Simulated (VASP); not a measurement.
Wanted: the native input for a VASP 6.6.1 run.

```
Task                   : single point
Functional             : PBE
Potentials or basis    : VASP PAW PBE potentials, release 64 (Ra_sv, F)
Cutoff                 : 520 eV
k mesh                 : 7 × 7 × 7
Occupations            : fermi-dirac, width 0.05 eV
Spin                   : no spin polarisation
Dipole correction      : no
Further INCAR settings : ALGO = Normal; EDIFF = 1e-06; NBANDS = 19
```

The structure of RaF2 lies in POSCAR:

```
RaF2
1.0
    0.0000000000      3.1409676979      3.1409676979
    3.1409676979      0.0000000000      3.1409676979
    3.1409676979      3.1409676979      0.0000000000
Ra F
1 2
Direct
    0.0000000000      0.0000000000      0.0000000000
    0.7500000000      0.7500000000      0.7500000000
    0.2500000000      0.2500000000      0.2500000000
```

One way to write it, as run:

INCAR

```
PREC = Accurate ; ENCUT = 520
EDIFF = 1E-6 ; ISMEAR = -1
SIGMA = 0.05 ; LREAL = F
LASPH = T ; NELM = 60
ALGO = Normal ; ISIF = 2
LWAVE = F ; LCHARG = T
GGA = PE ; LELF = T
LVHAR = T ; NBANDS = 19
```

KPOINTS

```
Automatic mesh
0
Gamma
  7 7 7
```

Potentials or basis: VASP PAW PBE potentials, release 64 (Ra_sv, F).

Run with:

```sh
$ cat potpaw_PBE.64/Ra_sv/POTCAR potpaw_PBE.64/F/POTCAR > POTCAR
$ mpirun -np 1 vasp_std > vasp.out
```

It gave:

```json
{"Pressure": "4.4 GPa", "Band gap on the k mesh": "6.22 eV (least direct gap 6.41 eV)"}
```

Caveat: the cell stands under pressure; spin-orbit coupling is left out, which moves the levels of the heavy elements; an odd mesh through Γ misses points on the zone boundary, where band edges can lie.

Run time: 27 s on 1 thread of Intel(R) Xeon(R) 6975P-C (Granite Rapids), with other jobs on the host, peak memory 0.21 GiB.
